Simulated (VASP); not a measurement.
# TiB (Cm) in VASP: further runs

The runs below take TiB through single point, with PBEsol.

All numbers are computed with VASP 6.6.1; they aren't measurements. Logs are shortened: lines on timing, memory, paths and dates and some standing lists are left out, and cuts for length are marked.

### 1 The cell of the first run

It takes space group Cm (No. 8, monoclinic). The conventional cell has a = 5.146 Å, b = 2.971 Å, c = 2.971 Å, α = 90.00°, β = 125.26°, γ = 90.00°. Within 2.4 Å of Ti (site symmetry m) lie 4 B at 1.79 to 1.85 Å. Within 2.4 Å of B (site symmetry m) lie 4 Ti at 1.79 to 1.85 Å.

### 2 Single point, PBEsol

Contents of INCAR:

```
SYSTEM = TiB
  PREC = Accurate
  ENCUT = 500
  EDIFF = 1E-6
  ISMEAR = 0
  SIGMA = 0.15
  LREAL = .FALSE.
  LASPH = .TRUE.
  NELM = 120
  ALGO = Normal
  ISIF = 2
  LWAVE = .FALSE.
  LCHARG = .FALSE.
  GGA = PS
  NBANDS = 14
  GGA_COMPAT = .FALSE.
```

Contents of KPOINTS:

```
regular mesh
0
G
  20 20 20
  0 0 0
```

Contents of POSCAR:

```
TiB
1.0
    0.0000000000      2.1010000000      2.1010000000
    2.1010000000      0.0000000000      2.1010000000
    2.1010000000      2.1010000000      0.0000000000
Ti B
1 1
Direct
    0.7500000000      0.7500000000      0.7500000000
   -0.0126208969      0.0000000000      0.0000000000
```

Potentials or basis: VASP PAW PBE potentials, release 64 (Ti_sv, B).

Run with:

```
$ cat potpaw_PBE.64/Ti_sv/POTCAR potpaw_PBE.64/B/POTCAR > POTCAR
$ mpirun -np 1 vasp_std > vasp.out
```

OUTCAR:

```text
SYSTEM = TiB
   PREC = Accurate
   ENCUT = 500
   EDIFF = 1E-6
   ISMEAR = 0
   LREAL = .FALSE.
   LASPH = .TRUE.
   NELM = 120
   ISIF = 2
   GGA = PS

 ion  position               nearest neighbor table
   1  0.750  0.750  0.750-   2 1.79   2 1.82   2 1.82   2 1.85
   2  0.987  0.000  0.000-   1 1.79   1 1.82   1 1.82   1 1.85

  LATTYP: Found a face centered cubic cell.
 ALAT       =     4.2020000000

  Lattice vectors:

 A1 = (   0.0000000000,   2.1010000000,   2.1010000000)
 A2 = (   2.1010000000,   0.0000000000,   2.1010000000)
 A3 = (   2.1010000000,   2.1010000000,   0.0000000000)

Analysis of symmetry for initial positions (statically):
=====================================================================
 Subroutine PRICEL returns:
 Original cell was already a primitive cell.

 Routine SETGRP: Setting up the symmetry group for a
 face centered cubic supercell.

 Subroutine GETGRP returns: Found  2 space group operations
 (whereof  2 operations were pure point group operations)
 out of a pool of 48 trial point group operations.

The static configuration has the point symmetry C_1h.

Analysis of symmetry for dynamics (positions and initial velocities):
=====================================================================
 Subroutine PRICEL returns:
 Original cell was already a primitive cell.

 Routine SETGRP: Setting up the symmetry group for a
 face centered cubic supercell.

 Subroutine GETGRP returns: Found  2 space group operations
 (whereof  2 operations were pure point group operations)
 out of a pool of 48 trial point group operations.

The dynamic configuration has the point symmetry C_1h.

 Subroutine INISYM returns: Found  2 space group operations
 (whereof  2 operations are pure point group operations),
 and found     1 'primitive' translations

----------------------------------------------------------------------------------------

                                     Primitive cell

  volume of cell :      18.5485

  direct lattice vectors                    reciprocal lattice vectors
     0.000000000  2.101000000  2.101000000    -0.237981913  0.237981913  0.237981913
     2.101000000  0.000000000  2.101000000     0.237981913 -0.237981913  0.237981913
     2.101000000  2.101000000  0.000000000     0.237981913  0.237981913 -0.237981913

  length of vectors
     2.971262695  2.971262695  2.971262695     0.412196765  0.412196765  0.412196765

  position of ions in fractional coordinates (direct lattice)
     0.750000000  0.750000000  0.750000000
     0.987379103  0.000000000  0.000000000

  ion indices of the primitive-cell ions
   primitive index   ion index
[... 88 lines left out ...]
   EFERMI =   0.00;   METHOD = LEGACY
   ISMEAR =     0;   SIGMA  =   0.15  broadening in eV -4-tet -1-fermi 0-gaus
   EFERMI_NEDOS =   21; number of points for ismear=-14 and -15
   IALGO  =     38    algorithm
   IMIX   =      4    mixing-type and parameters
     AMIX     =   0.40;   BMIX     =  1.00
     AMIX_MAG =   1.60;   BMIX_MAG =  1.00
  volume/ion in A,a.u.               =       9.27        62.59
  Fermi-wavevector in a.u.,A,eV,Ry     =   1.525232  2.882270 31.651671  2.326332
  Thomas-Fermi vector in A             =   2.633430
   LORBIT       =      0    0 simple, 1 ext, 2 COOP (PROOUT), +10 PAW based schemes
   GGA     = PS    functional components
   LHFCALC =     F    Hartree Fock is set to
   AEXX    =    0.0000 exact exchange contribution
   IVDW    =     0    specifies the selected vdW correction
   LEPSILON=     F    determine dielectric tensor
   LRPA    =     F    only Hartree local field effects (RPA)
 non-spin polarized calculation
 Gauss-broadening in eV      SIGMA  =   0.15
  energy-cutoff  :      500.00
  volume of cell :       18.55
 maximum number of plane-waves:       495
 NGX is ok and might be reduce to    24
   NGX = 11   NGY = 11   NGZ = 11

 number of electron      14.9999998 magnetization

 Free energy of the ion-electron system (eV)
  ---------------------------------------------------
  ext. energy  EPLUGINS =         0.00000000
  ---------------------------------------------------
  free energy    TOTEN  =       -11.08672126 eV

  energy without entropy =      -11.07759419  energy(sigma->0) =      -11.08215772

 E-fermi :   9.1908     XC(G=0): -12.9088

 val. band max:        9.1908142756   @ k =  -0.3000   0.5000   0.2000
 cond. band min:       9.1910445589   @ k =   0.1500  -0.3500  -0.3500
 fundamental gap:      0.0002302833
 Fermi energy:         9.1908366305

 k-point     1 :       0.0000    0.0000    0.0000
  band No.  band energies     occupation
      1     -45.4451      2.00000
      2     -21.6788      2.00000
      3     -21.6427      2.00000
      4     -21.6130      2.00000
      5       0.1787      2.00000
      6       7.1968      2.00000
      7       7.2533      2.00000
      8       7.3317      2.00000
      9      12.4407      0.00000
     10      12.4428      0.00000
     11      21.2541      0.00000
     12      21.7589      0.00000
     13      21.9818      0.00000
     14      22.3946      0.00000
[... 377 lines left out ...]
      1     -45.3381      2.00000
      2     -22.3646      2.00000
      3     -21.7808      2.00000
      4     -21.7218      2.00000
      5       3.2300      2.00000
      6       6.6220      2.00000
      7       7.8713      2.00000
      8       8.0368      2.00000
      9      12.9067      0.00000
     10      13.0625      0.00000
     11      15.9032      0.00000
     12      19.8043      0.00000
     13      19.9541      0.00000
     14      21.6932      0.00000

 [... further k-points ...]

------------------------ aborting loop because EDIFF is reached ----------------------------------------

  FORCE on cell =-STRESS in cart. coord.  units (eV):
  Direction    XX          YY          ZZ          XY          YZ          ZX
  --------------------------------------------------------------------------------------
  -------------------------------------------------------------------------------------
  Total       13.0295194     12.9785078     12.9785078      0.8482472      0.0200107      0.8482472
  in kB     1125.4619763   1121.0557026   1121.0557026     73.2697722      1.7284813     73.2697764
  external PRESSURE =    1122.5244605 kB  Pullay stress =       0.0000000 kB

 VOLUME and BASIS-vectors are now :
 -----------------------------------------------------------------------------
  energy-cutoff  :      500.00
  volume of cell :       18.55
      direct lattice vectors                 reciprocal lattice vectors
     0.000000000  2.101000000  2.101000000    -0.237981913  0.237981913  0.237981913
     2.101000000  0.000000000  2.101000000     0.237981913 -0.237981913  0.237981913
     2.101000000  2.101000000  0.000000000     0.237981913  0.237981913 -0.237981913

 POSITION                                       TOTAL-FORCE (eV/Angst)
 -----------------------------------------------------------------------------------
      3.15150      3.15150      3.15150        -0.056792     -0.573169     -0.573169
      0.00000      2.07448      2.07448         0.056792      0.573169      0.573169
 -----------------------------------------------------------------------------------
    total drift:                                0.000011     -0.000016     -0.000016

  FREE ENERGIE OF THE ION-ELECTRON SYSTEM (eV)
  ---------------------------------------------------
  free  energy   TOTEN  =       -11.0867212576 eV

  energy  without entropy=      -11.0775941906  energy(sigma->0) =      -11.08215772
```

OSZICAR:

```text
N       E                     dE             d eps       ncg     rms          rms(c)
DAV:   1     0.121700105445E+03    0.12170E+03   -0.77163E+03 59144   0.128E+03
DAV:   2    -0.418016606154E+01   -0.12588E+03   -0.11924E+03 61032   0.332E+02
DAV:   3    -0.132202995563E+02   -0.90401E+01   -0.87311E+01 87334   0.842E+01
DAV:   4    -0.138013243866E+02   -0.58102E+00   -0.58022E+00 69172   0.157E+01
DAV:   5    -0.138093667968E+02   -0.80424E-02   -0.80412E-02 78602   0.186E+00    0.256E+01
DAV:   6    -0.109657287197E+02    0.28436E+01   -0.60783E+00 83290   0.398E+01    0.620E+00
DAV:   7    -0.110271241479E+02   -0.61395E-01   -0.69478E-01 59514   0.882E+00    0.514E+00
DAV:   8    -0.110828799501E+02   -0.55756E-01   -0.14140E-01 88470   0.306E+00    0.808E-01
DAV:   9    -0.110869459048E+02   -0.40660E-02   -0.91801E-03 59664   0.866E-01    0.235E-01
DAV:  10    -0.110867724399E+02    0.17346E-03   -0.18283E-03 70402   0.470E-01    0.175E-01
DAV:  11    -0.110866837757E+02    0.88664E-04   -0.43685E-04 61056   0.229E-01    0.801E-02
DAV:  12    -0.110867204635E+02   -0.36688E-04   -0.12323E-04 64554   0.114E-01    0.255E-03
DAV:  13    -0.110867212576E+02   -0.79401E-06   -0.53952E-06 65670   0.180E-02
   1 F= -.11086721E+02 E0= -.11082158E+02  d E =-.912707E-02
```

Wall time 10 min (1 thread of Oxide Virtual Turin-like, shared host); peak memory 0.59 GiB.

Results:

```yaml
Free_energy: -11.0867 eV
Pressure: 112.3 GPa
Largest_force: 0.813 eV/Å
Band_gap_on_the_k_mesh: zero (an odd number of electrons rules out a gap without spin polarisation)
```

Forces in eV/Å, atoms in the order of the input:
```
Ti  -0.057 -0.573 -0.573
B    0.057  0.573  0.573
```

Stress tensor (GPa, compression positive):
```
112.55   7.33   7.33
  7.33 112.11   0.17
  7.33   0.17 112.11
```

Caveat: the cell differs from its parent crystal (all B atoms moved +0.037 Å, as atom 2 towards its neighbour atom 2 (B) at 2.971 Å); the cell stands under pressure; the PAW data sets were made with another functional, which shifts forces and pressure a little; an odd number of electrons without spin polarisation forces a metal; a magnetic or distorted state may lie lower.

### 3 Single point, PBEsol

Contents of INCAR:

```
PREC = Accurate
ENCUT = 500
EDIFF = 1E-6
ISMEAR = 0
SIGMA = 0.15
LREAL = False
LASPH = True
NELM = 120
ALGO = Normal
ISIF = 2
LWAVE = False
LCHARG = False
GGA = PS
NBANDS = 14
GGA_COMPAT = False
```

Contents of KPOINTS:

```
regular mesh
0
Gamma
  20 20 20
```

Changes to POSCAR since step 2:

```diff
@@ -9,2 +9,2 @@
     0.7500000000      0.7500000000      0.7500000000
-   -0.0126208969      0.0000000000      0.0000000000
+   -0.0042069656      0.0000000000      0.0000000000
```

Potentials or basis: VASP PAW PBE potentials, release 64 (Ti_sv, B).

Run with:

```
$ cat potpaw_PBE.64/Ti_sv/POTCAR potpaw_PBE.64/B/POTCAR > POTCAR
$ mpirun -np 1 vasp_std > vasp.out
```

Wall time 9.6 min (1 thread of Oxide Virtual Turin-like, shared host); peak memory 0.59 GiB.

The run converged. Its results:

```yaml
Free_energy: -11.1002 eV
Pressure: 112.2 GPa
Largest_force: 0.271 eV/Å
Band_gap_on_the_k_mesh: zero (an odd number of electrons rules out a gap without spin polarisation)
```

Forces in eV/Å, atoms in the order of the input:
```
Ti  -0.006 -0.192 -0.192
B    0.006  0.192  0.192
```

Stress tensor (GPa, compression positive):
```
112.22   2.44   2.44
  2.44 112.17   0.02
  2.44   0.02 112.17
```

Levels at points of the mesh, in eV from the Fermi level:
```
           k point  band 6  band 7  band 8  band 9  band 10  band 11
(0.00, 0.00, 0.00)   -1.95   -1.93   -1.90    3.26     3.26    12.25
(0.50, 0.00, 0.00)   -2.50   -1.29   -1.26    4.17     4.20     6.01
(0.00, 0.50, 0.00)   -2.48   -1.27   -1.21    4.15     4.21     5.93
(0.50, 0.50, 0.50)   -2.46   -1.22   -1.18    4.16     4.19     5.85
(0.50, 0.50, 0.00)   -4.23    1.05    1.90    1.95     4.73     6.09
(0.00, 0.50, 0.50)   -4.23    1.05    1.92    1.92     4.73     6.13
```

Caveat: the cell differs from its parent crystal (all B atoms moved +0.013 Å, as atom 2 towards its neighbour atom 2 (B) at 2.971 Å); the cell stands under pressure; the PAW data sets were made with another functional, which shifts forces and pressure a little; an odd number of electrons without spin polarisation forces a metal; a magnetic or distorted state may lie lower.
